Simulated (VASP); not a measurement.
# BN in VASP: notebook

Runs on BN. Level: PBE. Tasks: single point.

All numbers are computed with VASP 6.6.1; they aren't measurements. Logs are shortened: lines on timing, memory, paths and dates and some standing lists are left out, and cuts for length are marked.

### Step 1. The cell of the first run

The cell holds a slab with vacuum, 2 atoms: a = 2.469 Å, b = 2.469 Å, c = 28.000 Å, α = 90.00°, β = 90.00°, γ = 120.00°.

### Step 2. Single point, PBE

File INCAR:

```
SYSTEM = BN
PREC = Accurate ; ENCUT = 520
EDIFF = 1E-6 ; ISMEAR = 0
SIGMA = 0.02 ; LREAL = .False.
LASPH = .True. ; NELM = 120
ALGO = Normal ; ISIF = 2
LWAVE = .False. ; LCHARG = .True.
LDIPOL = .True. ; IDIPOL = 3
DIPOL = 0.5 0.5 0.500 ; GGA = PE
LELF = .True. ; LVHAR = .True.
LVACPOTAV = .True. ; NBANDS = 11
GGA_COMPAT = .False. ; NELMDL = -8
```

File KPOINTS:

```
Automatic mesh
0
Gamma
  12 12 1
  0 0 0
```

File POSCAR:

```
BN
1.0
    2.4690000000      0.0000000000      0.0000000000
   -1.2345000000      2.1382167219      0.0000000000
    0.0000000000      0.0000000000     28.0000000000
B N
1 1
Direct
    0.3333333333      0.6666666667      0.5051071429
    0.6666666667      0.3333333333      0.4948928571
```

Potentials or basis: VASP PAW PBE potentials, release 64 (B, N).

Started as:

```bash
cat potpaw_PBE.64/B/POTCAR potpaw_PBE.64/N/POTCAR > POTCAR
mpirun -np 1 vasp_std > vasp.out
```

OUTCAR:

```text
SYSTEM = BN
   PREC = Accurate
   ENCUT = 520
   EDIFF = 1E-6
   ISMEAR = 0
   LREAL = .False.
   LASPH = .True.
   NELM = 120
   ISIF = 2
   GGA = PE
   NELMDL = -8

 ion  position               nearest neighbor table
   1  0.333  0.667  0.505-   2 1.45   2 1.45   2 1.45
   2  0.667  0.333  0.495-   1 1.45   1 1.45   1 1.45

  LATTYP: Found a hexagonal cell.
 ALAT       =     2.4690000000
 C/A-ratio  =    11.3406237343

  Lattice vectors:

 A1 = (   2.4690000000,   0.0000000000,   0.0000000000)
 A2 = (  -1.2345000000,   2.1382167219,   0.0000000000)
 A3 = (   0.0000000000,   0.0000000000,  28.0000000000)

Analysis of symmetry for initial positions (statically):
=====================================================================
 Subroutine PRICEL returns:
 Original cell was already a primitive cell.

 Routine SETGRP: Setting up the symmetry group for a
 hexagonal supercell.

 Subroutine GETGRP returns: Found  6 space group operations
 (whereof  6 operations were pure point group operations)
 out of a pool of 24 trial point group operations.

The static configuration has the point symmetry C_3v.

Analysis of symmetry for dynamics (positions and initial velocities):
=====================================================================
 Subroutine PRICEL returns:
 Original cell was already a primitive cell.

 Routine SETGRP: Setting up the symmetry group for a
 hexagonal supercell.

 Subroutine GETGRP returns: Found  6 space group operations
 (whereof  6 operations were pure point group operations)
 out of a pool of 24 trial point group operations.

The dynamic configuration has the point symmetry C_3v.

 Subroutine INISYM returns: Found  6 space group operations
 (whereof  6 operations are pure point group operations),
 and found     1 'primitive' translations

----------------------------------------------------------------------------------------

                                     Primitive cell

  volume of cell :     147.8192

  direct lattice vectors                    reciprocal lattice vectors
     2.469000000  0.000000000  0.000000000     0.405022276  0.233839720  0.000000000
    -1.234500000  2.138216722  0.000000000     0.000000000  0.467679440  0.000000000
     0.000000000  0.000000000 28.000000000     0.000000000  0.000000000  0.035714286

  length of vectors
     2.469000000  2.469000000 28.000000000     0.467679440  0.467679440  0.035714286

  position of ions in fractional coordinates (direct lattice)
     0.333333333  0.666666667  0.505107143
     0.666666667  0.333333333  0.494892857

  ion indices of the primitive-cell ions
   primitive index   ion index
                 1           1
                 2           2

----------------------------------------------------------------------------------------

 KPOINTS: Automatic mesh

Automatic generation of k-mesh.
 Grid dimensions read from file:
 generate k-points for:   12   12    1

 Generating k-lattice:

  Cartesian coordinates                     Fractional coordinates (reciprocal lattice)
     0.033751856  0.019486643  0.000000000     0.083333333  0.000000000  0.000000000
     0.000000000  0.038973287  0.000000000     0.000000000  0.083333333  0.000000000
     0.000000000  0.000000000  0.035714286     0.000000000  0.000000000  1.000000000

  Length of vectors
     0.038973287  0.038973287  0.035714286

  Shift w.r.t. Gamma in fractional coordinates (k-lattice)
     0.000000000  0.000000000  0.000000000

 Subroutine IBZKPT returns following result:
 ===========================================

 Found     19 irreducible k-points:

 Following reciprocal coordinates:
            Coordinates               Weight
  0.000000  0.000000  0.000000      1.000000
  0.083333 -0.000000  0.000000      6.000000
  0.166667 -0.000000  0.000000      6.000000
  0.250000 -0.000000  0.000000      6.000000
  0.333333 -0.000000  0.000000      6.000000
  0.416667 -0.000000  0.000000      6.000000
[... 11 lines left out ...]
  0.333333  0.250000  0.000000     12.000000
  0.333333  0.333333  0.000000      2.000000
   k-points           NKPTS =     19   k-points in BZ     NKDIM =     19   number of bands    NBANDS=     11
   number of dos      NEDOS =    301   number of ions     NIONS =      2
   total plane-waves  NPLWV =  68040
   dimension x,y,z NGX =    18 NGY =   18 NGZ =  210
   dimension x,y,z NGXF=    36 NGYF=   36 NGZF=  420
   ions per type =               1   1
   NGX,Y,Z   is equivalent  to a cutoff of  12.12, 12.12, 12.47 a.u.
   NGXF,Y,Z  is equivalent  to a cutoff of  24.24, 24.24, 24.94 a.u.
 SYSTEM =  BN
   PREC   = accura    normal or accurate (medium, high low for compatibility)
   ISTART =      0    job   : 0-new  1-cont  2-samecut
   ICHARG =      2    charge: 1-file 2-atom 10-const
   ISPIN  =      1    spin polarized calculation?
   LNONCOLLINEAR =      F non collinear calculations
   LSORBIT =      F    spin-orbit coupling
   LASPH  =      T    aspherical Exc in radial PAW
   ENCUT  =  520.0 eV  38.22 Ry    6.18 a.u.   4.59  4.59 52.06*2*pi/ulx,y,z
   NELM   =    120;   NELMIN=  2; NELMDL= -8     # of ELM steps
   EDIFF  = 0.1E-05   stopping-criterion for ELM
   LREAL  =      F    real-space projection
   EDIFFG = 0.1E-04   stopping-criterion for IOM
   NSW    =      0    number of steps for IOM
   IBRION =     -1    ionic relax: 0-MD 1-quasi-New 2-CG
   NFREE  =      0    steps in history (QN), initial steepest desc. (CG)
   ISIF   =      2    stress and relaxation
   ISYM   =      2    0-nonsym 1-usesym 2-fastsym
   POTIM  = 0.5000    time-step for ionic-motion
   TEBEG  =    0.0;   TEEND  =   0.0 temperature during run
   PSTRESS=    0.0 pullay stress
   NELECT =       8.0000    total number of electrons
   NUPDOWN=      -1.0000    fix difference up-down
   EMIN   =  10.00;   EMAX   =-10.00  energy-range for DOS
   EFERMI =   0.00;   METHOD = LEGACY
   ISMEAR =     0;   SIGMA  =   0.02  broadening in eV -4-tet -1-fermi 0-gaus
   EFERMI_NEDOS =   21; number of points for ismear=-14 and -15
   IALGO  =     38    algorithm
   IMIX   =      4    mixing-type and parameters
     AMIX     =   0.40;   BMIX     =  1.00
     AMIX_MAG =   1.60;   BMIX_MAG =  1.00
  volume/ion in A,a.u.               =      73.91       498.77
  Fermi-wavevector in a.u.,A,eV,Ry     =   0.619243  1.170200  5.217318  0.383462
  Thomas-Fermi vector in A             =   1.677971
   LORBIT       =      0    0 simple, 1 ext, 2 COOP (PROOUT), +10 PAW based schemes
   GGA     = PE    functional components
   LHFCALC =     F    Hartree Fock is set to
   AEXX    =    0.0000 exact exchange contribution
   IVDW    =     0    specifies the selected vdW correction
   LEPSILON=     F    determine dielectric tensor
   LRPA    =     F    only Hartree local field effects (RPA)
 non-spin polarized calculation
 Gauss-broadening in eV      SIGMA  =   0.02
  energy-cutoff  :      520.00
  volume of cell :      147.82
 maximum number of plane-waves:      4030
   NGX =  9   NGY =  9   NGZ =105

 dipolmoment           0.000000      0.000000      0.000000 electrons x Angstroem

 number of electron       7.9999998 magnetization

 dipolmoment           0.000000      0.000000     -0.061497 electrons x Angstroem

 Free energy of the ion-electron system (eV)
  ---------------------------------------------------
  ext. energy  EPLUGINS =         0.00000000
  ---------------------------------------------------
  free energy    TOTEN  =       -16.98092550 eV

  energy without entropy =      -16.98092550  energy(sigma->0) =      -16.98092550

 E-fermi :  -4.7329     XC(G=0):  -1.5698

 val. band max:       -4.8606040222   @ k =   0.3333   0.3333   0.0000
 cond. band min:      -1.2783198415   @ k =   0.0000   0.0000   0.0000
 fundamental gap:      3.5822841807
 Fermi energy:        -4.7328688836

 k-point     1 :       0.0000    0.0000    0.0000
  band No.  band energies     occupation
      1     -22.5607      2.00000
      2     -10.1889      2.00000
      3      -5.5001      2.00000
      4      -5.5001      2.00000
      5      -1.2783      0.00000
      6       0.0842      0.00000
      7       0.6542      0.00000
      8       1.4489      0.00000
      9       1.8949      0.00000
     10       2.4949      0.00000
     11       2.7207      0.00000

 k-point     2 :       0.0833   -0.0000    0.0000
  band No.  band energies     occupation
      1     -22.4199      2.00000
      2     -10.0092      2.00000
      3      -6.1015      2.00000
      4      -5.7697      2.00000
      5      -1.0678      0.00000
      6       0.3109      0.00000
      7       0.8777      0.00000
      8       1.6746      0.00000
      9       2.1158      0.00000
     10       2.7156      0.00000
     11       2.9398      0.00000

 k-point     3 :       0.1667   -0.0000    0.0000
  band No.  band energies     occupation
      1     -22.0047      2.00000
      2      -9.4874      2.00000
      3      -7.5933      2.00000
      4      -6.4239      2.00000
      5      -0.4913      0.00000
      6       0.9866      0.00000
      7       1.5361      0.00000
      8       2.3448      0.00000
      9       2.7670      0.00000
     10       3.3629      0.00000
     11       3.5821      0.00000

 k-point     4 :       0.2500   -0.0000    0.0000
  band No.  band energies     occupation
      1     -21.3417      2.00000
      2      -9.5855      2.00000
      3      -8.5295      2.00000
      4      -7.1793      2.00000
      5       0.2898      0.00000
      6       2.0938      0.00000
      7       2.5855      0.00000
      8       3.4230      0.00000
      9       3.7512      0.00000
     10       4.3089      0.00000
     11       4.6353      0.00000

 k-point     5 :       0.3333   -0.0000    0.0000
  band No.  band energies     occupation
      1     -20.4995      2.00000
      2     -11.4319      2.00000
      3      -7.8265      2.00000
      4      -7.4596      2.00000
      5       0.6539      0.00000
      6       3.4356      0.00000
      7       3.8793      0.00000
      8       4.5130      0.00000
      9       5.0427      0.00000
     10       5.5956      0.00000
     11       6.0495      0.00000
[... 141 lines left out ...]
 k-point    16 :       0.4167    0.1667    0.0000
  band No.  band energies     occupation
      1     -18.9971      2.00000
      2     -13.2323      2.00000
      3      -9.8950      2.00000
      4      -5.3766      2.00000
      5      -0.5246      0.00000
      6       6.3100      0.00000
      7       8.0289      0.00000
      8       8.5464      0.00000
      9       8.9927      0.00000
     10       9.0909      0.00000
     11       9.3603      0.00000

 k-point    17 :       0.2500    0.2500    0.0000
  band No.  band energies     occupation
      1     -19.3999      2.00000
      2     -12.1666      2.00000
      3     -10.3552      2.00000
      4      -5.9689      2.00000
      5       0.1891      0.00000
      6       5.4175      0.00000
      7       6.2977      0.00000
      8       6.9366      0.00000
      9       7.2361      0.00000
     10       7.8250      0.00000
     11       8.2950      0.00000

 k-point    18 :       0.3333    0.2500    0.0000
  band No.  band energies     occupation
      1     -18.8429      2.00000
      2     -12.7232      2.00000
      3     -11.0102      2.00000
      4      -5.1730      2.00000
      5      -0.3804      0.00000
      6       6.4668      0.00000
      7       7.9326      0.00000
      8       8.5682      0.00000
      9       9.1064      0.00000
     10       9.7491      0.00000
     11      10.0004      0.00000

 k-point    19 :       0.3333    0.3333    0.0000
  band No.  band energies     occupation
      1     -18.6301      2.00000
      2     -12.4466      2.00000
      3     -11.7954      2.00000
      4      -4.8606      2.00000
      5      -0.5134      0.00000
      6       6.3505      0.00000
      7       9.3859      0.00000
      8       9.6100      0.00000
      9      10.5431      0.00000
     10      10.8966      0.00000
     11      11.0608      0.00000

------------------------ aborting loop because EDIFF is reached ----------------------------------------

  FORCE on cell =-STRESS in cart. coord.  units (eV):
  Direction    XX          YY          ZZ          XY          YZ          ZX
  --------------------------------------------------------------------------------------
  -------------------------------------------------------------------------------------
  Total        1.8058775      1.8058775     -1.1853257      0.0000000      0.0000000      0.0000000
  in kB       19.5734789     19.5734789    -12.8474644      0.0000000      0.0000000      0.0000000
  external PRESSURE =       8.7664978 kB  Pullay stress =       0.0000000 kB

 VOLUME and BASIS-vectors are now :
 -----------------------------------------------------------------------------
  energy-cutoff  :      520.00
  volume of cell :      147.82
      direct lattice vectors                 reciprocal lattice vectors
     2.469000000  0.000000000  0.000000000     0.405022276  0.233839720  0.000000000
    -1.234500000  2.138216722  0.000000000     0.000000000  0.467679440  0.000000000
     0.000000000  0.000000000 28.000000000     0.000000000  0.000000000  0.035714286

 POSITION                                       TOTAL-FORCE (eV/Angst)
 -----------------------------------------------------------------------------------
     -0.00000      1.42548     14.14300         0.000000      0.000000     -4.087635
      1.23450      0.71274     13.85700        -0.000000     -0.000000      4.087635
 -----------------------------------------------------------------------------------
    total drift:                                0.000000     -0.000000     -0.000044

  FREE ENERGIE OF THE ION-ELECTRON SYSTEM (eV)
  ---------------------------------------------------
  free  energy   TOTEN  =       -16.9809255003 eV

  energy  without entropy=      -16.9809255003  energy(sigma->0) =      -16.98092550

 vacuum level on the upper side and lower side of the slab        -0.071         2.037
```

It took 1.7 min on 1 thread of Intel Xeon 8259CL, shared host; peak memory 0.25 GiB.

What came out:

```yaml
Free_energy: -16.9809 eV
Largest_force: 4.088 eV/Å
Band_gap_on_the_k_mesh: 3.58 eV (least direct gap 4.22 eV)
```

Forces on the atoms (eV/Å):
```
B    0.000  0.000 -4.088
N    0.000  0.000  4.088
```

(Continued in part 2 of 2.)

The gap in the log of VASP goes by the Fermi energy; the results here count the filled bands.